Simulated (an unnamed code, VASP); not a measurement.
# CdTe: VASP beside the unnamed code

```
Cd Te
1.0
     0.00000    3.20463    3.20463
     3.20463    0.00000    3.20463
     3.20463    3.20463    0.00000
Cd Te
1 1
Direct
  0.00000 0.00000 0.00000
  0.25000 0.25000 0.25000
```

Alike in both runs: functional LDA; k mesh 10 × 10 × 10; occupations gaussian, width 0.02 eV; no spin polarisation.

The unnamed code relaxed the structure, and its values are those at the end. VASP's run is a single point on that final structure, the one shown.

```csv
,VASP,unnamed code
version,VASP 6.6.1,unnamed code
potentials or method,"VASP PAW LDA potentials, release 64 (Cd, Te), cutoff 500 eV","scalar-relativistic, plane waves, PAW"
valence electrons in the cell,18,36
```

VASP gave:

```
gap on the k mesh at the Fermi level (eV) : 0.65
least direct gap on the mesh (eV)         : 0.65
pressure (GPa)                            : 0.3
```

Which values does the unnamed code return?

gap on the k mesh at the Fermi level (eV): 0.61; least direct gap on the mesh (eV): 0.61; pressure (GPa): 0.0.

LDA's correlation is that of Perdew and Zunger in VASP and of Perdew and Wang (1992) in the unnamed code. VASP's potentials hold 18 valence electrons a cell and the unnamed code's 36, so a difference there can come from the potentials and not from the codes.

Neither program's run includes spin-orbit coupling.

How long it took:

|  | VASP | unnamed code |
| --- | --- | --- |
| wall time | not given | 9.9 s |
| run on | 1 core | 4 threads |
| processor | Intel Xeon 6975P-C (Granite Rapids) | Arm Neoverse V2 |
| launch command | `mpirun -np 1 vasp_std > vasp.out` | `dft run input.yaml --threads 4 --pin off --max-ram 10240MiB --backend cpu --events-out ev --progress --plain --runs-dir out` |

Each time is that of a single run on a host shared with other jobs, which can slow it. The unnamed code's time covers its whole relaxation, of 5 steps. The unnamed code was a development build. These times show the scale of the cost.
